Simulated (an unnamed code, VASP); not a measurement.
Two plane-wave programs on NbH

```
Nb H
1.0
     8.44236    0.00000    0.00000
     0.00000    2.95159    0.00000
     0.00000    0.00000    3.47722
Nb H
4 4
Direct
  0.12100 0.25000 0.10600
  0.87900 0.75000 0.89400
  0.37900 0.75000 0.60600
  0.62100 0.25000 0.39400
  0.85200 0.25000 0.50300
  0.14800 0.75000 0.49700
  0.64800 0.75000 0.00300
  0.35200 0.25000 0.99700
```

Alike in both runs: task relaxation of cell and atoms; functional PBE; k mesh 2 × 6 × 6; occupations gaussian, width 0.1 eV; no spin polarisation.

|  | VASP | unnamed code |
| --- | --- | --- |
| version | VASP 6.6.1 | unnamed code |
| potentials or method | VASP PAW PBE potentials, release 64 (Nb_sv, H), cutoff 600 eV | scalar-relativistic, plane waves, PAW |
| valence electrons in the cell | 56 | 56 |

```tsv
	VASP	unnamed code	unnamed code less VASP
gap on the k mesh at the Fermi level, each at its own relaxed structure (eV)	none	none	-
relaxed volume (Å³/atom)	10.39	10.41	+0.022
relaxed cell length with the largest relative difference (Å)	3.472	3.476	+0.0039
```

A gap of «none» marks a metal or a gap that the smearing closes.

The k mesh is coarse, so the values compare programs but aren't converged.

Time and hardware:

- unnamed code: 54 s of wall time on 1 thread of an Intel Xeon Platinum 8375C (Ice Lake), started by `dft run input.yaml --threads 1 --pin off --max-ram 2560MiB --backend cpu --events-out ev --progress --plain --runs-dir out`.

Each time is that of a single run on a shared host, so it is rough. The unnamed code's time covers its whole relaxation, of 11 steps. The unnamed code was a development build. These times show the scale of the cost.
